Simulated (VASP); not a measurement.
# SnO2 (Pmn2_1) in VASP: single point with PBE

Aim: the single point of SnO2 with PBE.

Program: VASP 6.6.1. These are calculated values, not measurements. Logs are shortened: lines on timing, memory, paths and dates and some standing lists are left out, and cuts for length are marked.

## (1) The cell of the first run

Symmetry: Pmn2_1, No. 31, orthorhombic system. The conventional cell has a = 3.238 Å, b = 4.828 Å, c = 4.828 Å, α = 90.00°, β = 90.00°, γ = 90.00°. Within 2.7 Å of Sn (site symmetry m) lie 6 O at 2.08 to 2.11 Å. O (site symmetry m) has 3 Sn at 2.08 to 2.10 Å and 1 O at 2.65 Å within 2.7 Å. O (site symmetry m) has 3 Sn at 2.09 to 2.11 Å and 9 O at 2.65 to 3.00 Å within 3.1 Å.

## (2) Single point, PBE (atoms displaced along several vibrational modes)

Contents of INCAR:

```
SYSTEM = SnO2
  PREC = Accurate
  ENCUT = 520
  EDIFF = 1E-6
  ISMEAR = 0
  SIGMA = 0.05
  LREAL = .False.
  LASPH = .True.
  NELM = 80
  ALGO = Normal
  ISIF = 2
  LWAVE = .False.
  LCHARG = .False.
  GGA = PE
  NBANDS = 35
```

Contents of KPOINTS:

```
regular mesh
0
Gamma
  6 6 8
  0 0 0
```

Contents of POSCAR:

```
SnO2
1.0
    4.8277932898      0.0000000000      0.0000000000
    0.0000000000      4.8278069739      0.0000000000
    0.0000000000      0.0000000000      3.2379014683
Sn O
2 4
Direct
    0.4980296051      0.4974609832      0.5000000000
    0.0019737014     -0.0025415860      0.0000000000
    0.3110049484      0.3037574205      0.0000000000
    0.8267354344      0.2150912061      0.5000000000
    0.1889827850      0.8037471909      0.5000000000
    0.6732522990      0.7151014356      0.0000000000
```

Potentials or basis: VASP PAW PBE potentials, release 64 (Sn_d, O).

Command:

```bash
$ cat potpaw_PBE.64/Sn_d/POTCAR potpaw_PBE.64/O/POTCAR > POTCAR
$ mpirun -np 1 vasp_std > vasp.out
```

OUTCAR:

```text
SYSTEM = SnO2
   PREC = Accurate
   ENCUT = 520
   EDIFF = 1E-6
   ISMEAR = 0
   LREAL = .False.
   LASPH = .True.
   NELM = 80
   ISIF = 2
   GGA = PE

 ion  position               nearest neighbor table
   1  0.498  0.497  0.500-   3 2.08   3 2.08   4 2.09   5 2.10   6 2.11   6 2.11
   2  0.002  0.997  0.000-   5 2.08   5 2.08   6 2.09   3 2.10   4 2.11   4 2.11
   3  0.311  0.304  0.000-   1 2.08   1 2.08   2 2.10
   4  0.827  0.215  0.500-   1 2.09   2 2.11   2 2.11
   5  0.189  0.804  0.500-   2 2.08   2 2.08   1 2.10
   6  0.673  0.715  0.000-   2 2.09   1 2.11   1 2.11

  LATTYP: Found a simple tetragonal cell.
 ALAT       =     4.8277932898
 C/A-ratio  =     0.6706793920

  Lattice vectors:

 A1 = (   4.8277932898,   0.0000000000,   0.0000000000)
 A2 = (   0.0000000000,   4.8278069739,   0.0000000000)
 A3 = (   0.0000000000,   0.0000000000,   3.2379014683)

Analysis of symmetry for initial positions (statically):
=====================================================================
 Subroutine PRICEL returns:
 Original cell was already a primitive cell.

 Routine SETGRP: Setting up the symmetry group for a
 simple tetragonal supercell.

 Subroutine GETGRP returns: Found  2 space group operations
 (whereof  2 operations were pure point group operations)
 out of a pool of 16 trial point group operations.

The static configuration has the point symmetry C_1h.

Analysis of symmetry for dynamics (positions and initial velocities):
=====================================================================
 Subroutine PRICEL returns:
 Original cell was already a primitive cell.

 Routine SETGRP: Setting up the symmetry group for a
 simple tetragonal supercell.

 Subroutine GETGRP returns: Found  2 space group operations
 (whereof  2 operations were pure point group operations)
 out of a pool of 16 trial point group operations.

The dynamic configuration has the point symmetry C_1h.

 Subroutine INISYM returns: Found  2 space group operations
 (whereof  2 operations are pure point group operations),
 and found     1 'primitive' translations

----------------------------------------------------------------------------------------

                                     Primitive cell

  volume of cell :      75.4679

  direct lattice vectors                    reciprocal lattice vectors
     4.827793290  0.000000000  0.000000000     0.207133972  0.000000000  0.000000000
     0.000000000  4.827806974  0.000000000     0.000000000  0.207133385  0.000000000
     0.000000000  0.000000000  3.237901468     0.000000000  0.000000000  0.308842011

  length of vectors
     4.827793290  4.827806974  3.237901468     0.207133972  0.207133385  0.308842011

  position of ions in fractional coordinates (direct lattice)
     0.498029605  0.497460983  0.500000000
     0.001973701  0.997458414  0.000000000
     0.311004948  0.303757420  0.000000000
     0.826735434  0.215091206  0.500000000
     0.188982785  0.803747191  0.500000000
     0.673252299  0.715101436  0.000000000

  ion indices of the primitive-cell ions
   primitive index   ion index
                 1           1
                 2           2
                 3           3
                 4           4
                 5           5
                 6           6

----------------------------------------------------------------------------------------

 KPOINTS: regular mesh

Automatic generation of k-mesh.
 Grid dimensions read from file:
 generate k-points for:    6    6    8

 Generating k-lattice:

  Cartesian coordinates                     Fractional coordinates (reciprocal lattice)
     0.034522329  0.000000000  0.000000000     0.166666667  0.000000000  0.000000000
     0.000000000  0.034522231  0.000000000     0.000000000  0.166666667  0.000000000
     0.000000000  0.000000000  0.038605251     0.000000000  0.000000000  0.125000000

  Length of vectors
     0.034522329  0.034522231  0.038605251

  Shift w.r.t. Gamma in fractional coordinates (k-lattice)
     0.000000000  0.000000000  0.000000000

 Subroutine IBZKPT returns following result:
 ===========================================

 Found    100 irreducible k-points:

 Following reciprocal coordinates:
            Coordinates               Weight
  0.000000  0.000000  0.000000      1.000000
  0.166667  0.000000  0.000000      2.000000
  0.000000  0.166667  0.000000      2.000000
  0.333333  0.000000  0.000000      2.000000
  0.000000  0.333333  0.000000      2.000000
  0.500000  0.000000  0.000000      1.000000
[... 16 lines left out ...]
  0.000000  0.166667  0.125000      4.000000
  0.333333  0.000000  0.125000      4.000000
 [... further k-points ...]
   k-points           NKPTS =    100   k-points in BZ     NKDIM =    100   number of bands    NBANDS=     35
   number of dos      NEDOS =    301   number of ions     NIONS =      6
   total plane-waves  NPLWV =  31104
   dimension x,y,z NGX =    36 NGY =   36 NGZ =   24
   dimension x,y,z NGXF=    72 NGYF=   72 NGZF=   48
   ions per type =               2   4
   NGX,Y,Z   is equivalent  to a cutoff of  12.40, 12.40, 12.32 a.u.
   NGXF,Y,Z  is equivalent  to a cutoff of  24.79, 24.79, 24.64 a.u.
 SYSTEM =  SnO2
   PREC   = accura    normal or accurate (medium, high low for compatibility)
   ISTART =      0    job   : 0-new  1-cont  2-samecut
   ICHARG =      2    charge: 1-file 2-atom 10-const
   ISPIN  =      1    spin polarized calculation?
   LNONCOLLINEAR =      F non collinear calculations
   LSORBIT =      F    spin-orbit coupling
   LASPH  =      T    aspherical Exc in radial PAW
   ENCUT  =  520.0 eV  38.22 Ry    6.18 a.u.   8.98  8.98  6.02*2*pi/ulx,y,z
   NELM   =     80;   NELMIN=  2; NELMDL= -5     # of ELM steps
   EDIFF  = 0.1E-05   stopping-criterion for ELM
   LREAL  =      F    real-space projection
   EDIFFG = 0.1E-04   stopping-criterion for IOM
   NSW    =      0    number of steps for IOM
   IBRION =     -1    ionic relax: 0-MD 1-quasi-New 2-CG
   NFREE  =      0    steps in history (QN), initial steepest desc. (CG)
   ISIF   =      2    stress and relaxation
   ISYM   =      2    0-nonsym 1-usesym 2-fastsym
   POTIM  = 0.5000    time-step for ionic-motion
   TEBEG  =    0.0;   TEEND  =   0.0 temperature during run
   PSTRESS=    0.0 pullay stress
   NELECT =      52.0000    total number of electrons
   NUPDOWN=      -1.0000    fix difference up-down
   EMIN   =  10.00;   EMAX   =-10.00  energy-range for DOS
   EFERMI =   0.00;   METHOD = LEGACY
   ISMEAR =     0;   SIGMA  =   0.05  broadening in eV -4-tet -1-fermi 0-gaus
   EFERMI_NEDOS =   21; number of points for ismear=-14 and -15
   IALGO  =     38    algorithm
   IMIX   =      4    mixing-type and parameters
     AMIX     =   0.40;   BMIX     =  1.00
     AMIX_MAG =   1.60;   BMIX_MAG =  1.00
  volume/ion in A,a.u.               =      12.58        84.88
  Fermi-wavevector in a.u.,A,eV,Ry     =   1.445956  2.732461 28.446926  2.090790
  Thomas-Fermi vector in A             =   2.564080
   LORBIT       =      0    0 simple, 1 ext, 2 COOP (PROOUT), +10 PAW based schemes
   GGA     = PE    functional components
   LHFCALC =     F    Hartree Fock is set to
   AEXX    =    0.0000 exact exchange contribution
   IVDW    =     0    specifies the selected vdW correction
   LEPSILON=     F    determine dielectric tensor
   LRPA    =     F    only Hartree local field effects (RPA)
 non-spin polarized calculation
 Gauss-broadening in eV      SIGMA  =   0.05
  energy-cutoff  :      520.00
  volume of cell :       75.47
 maximum number of plane-waves:      2068
   NGX = 17   NGY = 17   NGZ = 13

 number of electron      52.0000019 magnetization

 Free energy of the ion-electron system (eV)
  ---------------------------------------------------
  ext. energy  EPLUGINS =         0.00000000
  ---------------------------------------------------
  free energy    TOTEN  =       -37.27350303 eV

  energy without entropy =      -37.27350303  energy(sigma->0) =      -37.27350303

 E-fermi :   5.7562     XC(G=0): -10.9814

 val. band max:        5.4699233145   @ k =   0.0000   0.0000   0.0000
 cond. band min:       6.2308089727   @ k =   0.0000   0.0000   0.0000
 fundamental gap:      0.7608856582
 Fermi energy:         5.7562390020

 k-point     1 :       0.0000    0.0000    0.0000
  band No.  band energies     occupation
      1     -15.4951      2.00000
      2     -14.8424      2.00000
      3     -14.6504      2.00000
      4     -14.6229      2.00000
      5     -14.6203      2.00000
      6     -14.5551      2.00000
[... 27 lines left out ...]
     34      17.2687      0.00000
     35      17.5918      0.00000

 k-point     2 :       0.1667    0.0000    0.0000
  band No.  band energies     occupation
      1     -15.4586      2.00000
      2     -14.8839      2.00000
      3     -14.6497      2.00000
      4     -14.6215      2.00000
      5     -14.6188      2.00000
      6     -14.5848      2.00000
[... 27 lines left out ...]
     34      17.2391      0.00000
     35      17.6074      0.00000

 k-point     3 :       0.0000    0.1667    0.0000
  band No.  band energies     occupation
      1     -15.4579      2.00000
      2     -14.8832      2.00000
      3     -14.6495      2.00000
      4     -14.6214      2.00000
      5     -14.6190      2.00000
      6     -14.5831      2.00000
[... 27 lines left out ...]
     34      17.3083      0.00000
     35      17.6385      0.00000
[... 723 lines left out ...]
 k-point    23 :       0.0000    0.1667    0.1250
  band No.  band energies     occupation
      1     -15.3984      2.00000
      2     -14.8522      2.00000
      3     -14.7397      2.00000
      4     -14.7239      2.00000
      5     -14.6212      2.00000
      6     -14.5654      2.00000
[... 27 lines left out ...]
     34      17.3803      0.00000
     35      17.4681      0.00000

 k-point    24 :       0.3333    0.0000    0.1250
  band No.  band energies     occupation
      1     -15.3066      2.00000
      2     -14.9968      2.00000
      3     -14.7494      2.00000
      4     -14.7130      2.00000
      5     -14.6079      2.00000
      6     -14.5739      2.00000
[... 27 lines left out ...]
     34      17.5331      0.00000
     35      17.5618      0.00000

 [... further k-points ...]

------------------------ aborting loop because EDIFF is reached ----------------------------------------

  FORCE on cell =-STRESS in cart. coord.  units (eV):
  Direction    XX          YY          ZZ          XY          YZ          ZX
  --------------------------------------------------------------------------------------
  -------------------------------------------------------------------------------------
  Total        0.2883143     -0.2274613      0.2809569     -0.0000084      0.0000000      0.0000000
  in kB        6.1208907     -4.8289861      5.9646923     -0.0001777      0.0000000      0.0000000
  external PRESSURE =       2.4188657 kB  Pullay stress =       0.0000000 kB

 VOLUME and BASIS-vectors are now :
 -----------------------------------------------------------------------------
  energy-cutoff  :      520.00
  volume of cell :       75.47
      direct lattice vectors                 reciprocal lattice vectors
     4.827793290  0.000000000  0.000000000     0.207133972  0.000000000  0.000000000
     0.000000000  4.827806974  0.000000000     0.000000000  0.207133385  0.000000000
     0.000000000  0.000000000  3.237901468     0.000000000  0.000000000  0.308842011

 POSITION                                       TOTAL-FORCE (eV/Angst)
 -----------------------------------------------------------------------------------
      2.40438      2.40165      1.61895         0.245417      0.271921      0.000000
      0.00953      4.81554      0.00000        -0.245775      0.272129      0.000000
      1.50147      1.46648      0.00000         0.069741     -0.095055      0.000000
      3.99131      1.03842      1.61895        -0.184314     -0.176943      0.000000
      0.91237      3.88034      1.61895        -0.069624     -0.094941      0.000000
      3.25032      3.45237      0.00000         0.184555     -0.177111      0.000000
 -----------------------------------------------------------------------------------
    total drift:                                0.000069      0.000366     -0.000007

  FREE ENERGIE OF THE ION-ELECTRON SYSTEM (eV)
  ---------------------------------------------------
  free  energy   TOTEN  =       -37.2735030301 eV

  energy  without entropy=      -37.2735030301  energy(sigma->0) =      -37.27350303
```

Run time: 4.2 min. Hardware: 1 thread of Intel Xeon 8259CL, shared host; peak memory 0.32 GiB.

What came out:

- Free energy: -37.2735 eV
- Pressure: 0.2 GPa
- Largest force: 0.367 eV/Å
- Band gap on the k mesh: 0.76 eV

Forces on the atoms (eV/Å):
```
Sn   0.245  0.272  0.000
Sn  -0.246  0.272  0.000
O    0.070 -0.095  0.000
O   -0.184 -0.177  0.000
O   -0.070 -0.095  0.000
O    0.185 -0.177  0.000
```

Caveat: the cell differs from its parent crystal (atoms displaced along several vibrational modes); semilocal functionals underestimate gaps, and a narrow one can read as zero; spin-orbit coupling is left out, which moves the levels of the heavy elements.
